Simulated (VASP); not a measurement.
Crystal: Sb.

```
Sb
1.0
     0.00000    2.41014    2.41014
     2.41014    0.00000    2.41014
     2.41014    2.41014    0.00000
Sb
1
Direct
  0.00000 0.00000 0.00000
```

This isn't the form of Sb at room conditions, which is rhombohedral.

```yaml
Program: VASP 6.6.1
Task: relaxation of cell and atoms
Functional: LDA
Potentials_or_basis: VASP PAW LDA potentials, release 64 (Sb)
Cutoff: 500 eV
k_mesh: 16 × 16 × 16
Occupations: fermi-dirac, width 0.05 eV
Spin: no spin polarisation
```

At the start: pressure -4.8 GPa; volume 28.00 Å³/atom.

**Question.** How do energy, volume and symmetry change on relaxing?

**Answer.** Over 3 steps the energy falls by 36.4 meV/atom and the volume is 25.77 Å³/atom (-8.0 %); space group Fm-3m (No. 225, to 0.1 Å) before and after.

The path:
```tsv
step	energy change (eV)	largest force (eV/Å)	pressure (GPa)	volume (Å³)
1	0.0000	0.0000	-4.83	28.00
2	-0.0263	0.0000	3.20	24.72
3	-0.0364	0.0000	-0.01	25.77
```

Final structure:
```
Sb
1.0
     0.00000    2.34428    2.34428
     2.34428    0.00000    2.34428
     2.34428    2.34428    0.00000
Sb
1
Direct
  0.00000 0.00000 0.00000
```

Caveat: an odd number of electrons without spin polarisation forces a metal; a magnetic or distorted state may lie lower.

Time and hardware: the LDA cell relaxation behind this took 51 s on one MPI rank of Intel Xeon 8481C. The command was `mpirun -np 1 vasp_std > vasp.out`. The host was shared with other jobs, which can slow a run.
